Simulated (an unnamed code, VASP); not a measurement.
**KBr in VASP and in the unnamed code**

File POSCAR:

```
KBr
1.0
    0.0000000000      3.5805937500      3.2925000000
    3.5805937500      0.0000000000      3.2925000000
    3.5805937500      3.5805937500      0.0000000000
K Br
1 1
Direct
    0.0000000000      0.0000000000      0.0000000000
    0.5000000000      0.5000000000      0.5000000000
```

The input INCAR.step1:

```
SYSTEM = KBr
ALGO     = Normal         ! electronic algorithm
EDIFF    = 1E-4           ! SCF threshold, eV
ENCUT    = 520            ! plane-wave cutoff, eV
GGA      = PE             ! functional
ISMEAR   = 0              ! smearing method
LASPH    = .TRUE.         ! aspherical terms in the spheres
LCHARG   = .FALSE.        ! write CHGCAR
LREAL    = .FALSE.        ! projectors in reciprocal space
LWAVE    = .TRUE.         ! write WAVECAR
NBANDS   = 15             ! bands
NELM     = 100            ! most SCF steps
PREC     = Accurate       ! precision mode
SIGMA    = 0.05           ! smearing width, eV
```

File INCAR.step2:

```
SYSTEM = KBr
ALGO     = Normal         ! electronic algorithm
EDIFF    = 1E-6           ! SCF threshold, eV
ENCUT    = 520            ! plane-wave cutoff, eV
ISIF     = 2              ! what is computed and relaxed
ISMEAR   = 0              ! smearing method
ISTART   = 1            
LASPH    = .TRUE.         ! aspherical terms in the spheres
LCHARG   = .FALSE.        ! write CHGCAR
LMIXTAU  = .TRUE.       
LREAL    = .FALSE.        ! projectors in reciprocal space
LWAVE    = .FALSE.        ! write WAVECAR
METAGGA  = R2SCAN         ! meta-GGA
NBANDS   = 15             ! bands
NELM     = 100            ! most SCF steps
PREC     = Accurate       ! precision mode
SIGMA    = 0.05           ! smearing width, eV
```

File KPOINTS:

```
k-points
0
G
  6 6 6
  0 0 0
```

Input for the unnamed code:

```yaml
crystal:
  lattice:
    - [0.0, 3.58059375, 3.2925]
    - [3.58059375, 0.0, 3.2925]
    - [3.58059375, 3.58059375, 0.0]
  atoms:
    - { symbol: K, position: [0.0, 0.0, 0.0] }
    - { symbol: Br, position: [0.5, 0.5, 0.5] }
basis:
  ecutwfc: 500
kpoints:
  mp_grid: { grid: [6, 6, 6] }
hamiltonian:
  xc: r2scan
scf:
  occupations: { method: gaussian, width: 0.05 }
output:
  forces: true
  stress: true
  eigenvalues: true
```

Change from the starting cell: strain +0.0875 x Voigt [1, 1, 0, 0, 0, 0], atoms carried along.

Alike in both runs: task single point; functional r2SCAN; k mesh 6 × 6 × 6; occupations gaussian, width 0.05 eV; no spin polarisation.

|  | VASP | unnamed code |
| --- | --- | --- |
| version | VASP 6.6.1 | unnamed code |
| potentials or method | VASP PAW PBE potentials, release 64 (K_sv, Br) | scalar-relativistic, plane waves, PAW |
| plane-wave cutoff (eV) | 520 | 500 |
| valence electrons in the cell | 16 | 16 |

|  | VASP | unnamed code | unnamed code less VASP |
| --- | --- | --- | --- |
| gap on the k mesh at the Fermi level (eV) | 4.66 | 4.66 | -0.002 |
| least direct gap on the mesh (eV) | 4.66 | 4.66 | -0.002 |
| pressure (GPa) | -1.5 | -1.5 | +0.01 |
| traceless stress, the component that is largest in VASP (GPa) | 0.94 | 0.93 | -0.009 |

VASP's potentials were made for PBE, not for r2SCAN.

Time and hardware:

|  | VASP | unnamed code |
| --- | --- | --- |
| wall time | not given | 6.5 s |
| run on | 1 core | 1 thread |
| processor | AMD EPYC 9R45 (Zen 5) | Arm Neoverse V1 |
| launch command | `mpirun -np 1 vasp_std > vasp.out` | `dft run input.yaml --threads 1 --pin off --max-ram 2560MiB --backend cpu --events-out ev --progress --plain --runs-dir out` |

Each run was timed once on a host shared with other jobs, which can slow it. A time includes anything else that the run computed. The unnamed code was a development build. These times show the scale of the cost.
